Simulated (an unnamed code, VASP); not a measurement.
# Two plane-wave programs on FeCo

```
CELL_PARAMETERS angstrom
2.84475 0.00000 0.00000
0.00000 2.84475 0.00000
0.00000 0.00000 2.84475
ATOMIC_POSITIONS crystal
Fe 0.50000 0.50000 0.50000
Co 0.00000 0.00000 0.00000
```

Alike in both runs: functional PBE; k mesh 20 × 20 × 20; occupations gaussian, width 0.1 eV; collinear spin.

The unnamed code relaxed the structure, and its values are those at the end. VASP's run is a single point on that final structure, the one shown.

|  | VASP | unnamed code |
| --- | --- | --- |
| version | VASP 6.6.1 | unnamed code |
| potentials or method | VASP PAW PBE potentials, release 64 (Fe, Co) | scalar-relativistic, plane waves, PAW |
| plane-wave cutoff (eV) | 600 | 420 |
| valence electrons in the cell | 17 | 33 |

The unnamed code gave:

- gap on the k mesh at the Fermi level (eV): none
- pressure (GPa): 0.0
- net moment per atom (μB): 2.26
- size of the moment on the site where the two differ most (μB): 1.83

Q: Which values does VASP return?

A: gap on the k mesh at the Fermi level (eV): none; pressure (GPa): -0.5; net moment per atom (μB): 2.26; size of the moment on the site where the two differ most (μB): 1.76.

Site moments also hang on the region over which each program counts them. A gap of «none» marks a metal or a gap that the smearing closes. With one functional, cell and mesh, what is left measures potentials, basis and numerics. VASP's potentials hold 17 valence electrons a cell and the unnamed code's 33, so a difference there can come from the potentials and not from the codes.

Time and hardware:

|  | unnamed code | VASP |
| --- | --- | --- |
| wall time | 291 s | not given |
| run on | 1 thread | 1 core |
| processor | Intel Xeon at 2.5 GHz (Skylake/Cascade Lake) | Intel Xeon Platinum 8259CL (Skylake/Cascade Lake) |
| launch command | `dft run input.yaml --threads 1 --pin off --max-ram 2560MiB --backend cpu --events-out ev --progress --plain --runs-dir out` | `mpirun -np 1 vasp_std > vasp.out` |

Each time is that of a single run on a host shared with other jobs, which can slow it. The unnamed code's time covers its whole relaxation, of 4 steps. The unnamed code was a development build. These times show the scale of the cost.
